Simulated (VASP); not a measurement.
Wanted: the native input for a VASP 6.6.1 run.

```yaml
Task: single point
Functional: PBE
Potentials_or_basis: VASP PAW PBE potentials, release 64 (V_sv, Se, In_d, P)
Cutoff: 520 eV
k_mesh: 5 × 5 × 4
Occupations: gaussian, width 0.0733 eV
Spin: no spin polarisation
Dipole_correction: no
Further_INCAR_settings: ALGO = Normal; EDIFF = 1e-07; NBANDS = 47
```

The structure of VInP2Se6 lies in POSCAR:

```
VInP2Se6
1.0
    6.3790040000      0.0000000000      0.0000000000
    3.1895020000     -5.5439850000      0.0000000000
    2.0327810000      0.0000000000     -6.7244210000
V Se In P
1 6 1 2
Direct
    0.3270000000      0.3460000000      0.0000000000
    0.3872000000      0.6594000000      0.7402000000
    0.9534000000      0.6594000000      0.2598000000
    0.7231000000      0.0476000000      0.7484000000
    0.2293000000      0.0476000000      0.2516000000
    0.5641000000      0.3214000000      0.2547000000
    0.1145000000      0.3214000000      0.7453000000
    0.6680000000      0.6640000000      0.0000000000
    0.0511000000      0.0000000000      0.8354000000
    0.9489000000      0.0000000000      0.1646000000
```

These files were run (other wordings do the same):

INCAR

```
ALGO = Normal
EDIFF = 1E-7
ENCUT = 520
GGA = PE
ISIF = 2
ISMEAR = 0
LASPH = T
LCHARG = F
LREAL = F
LWAVE = F
NBANDS = 47
NELM = 60
PREC = Accurate
SIGMA = 0.0733
```

KPOINTS

```
k-points
0
Gamma
  5 5 4
```

Potentials or basis: VASP PAW PBE potentials, release 64 (V_sv, Se, In_d, P).

Run with:

```console
$ cat potpaw_PBE.64/V_sv/POTCAR potpaw_PBE.64/Se/POTCAR potpaw_PBE.64/In_d/POTCAR potpaw_PBE.64/P/POTCAR > POTCAR
$ mpirun -np 1 vasp_std > vasp.out
```

Results of the run:

```
Pressure               : 2.9 GPa
Largest force          : 1.121 eV/Å
Band gap on the k mesh : zero (bands 36 and 37 overlap by 0.10 eV)
```

Caveat: spin-orbit coupling is left out, which moves the levels of the heavy elements; this functional lacks dispersion, which binds the layers, so the pressure and a relaxed spacing across them are unreliable; the run has no spin polarisation; forces of over 1 eV/Å act on the atoms, so gaps and moduli don't describe the material at rest.

Wall time 6 min on 1 thread of AMD EPYC 7R13 Processor (Zen 3), on a shared host, peak memory 0.54 GiB.
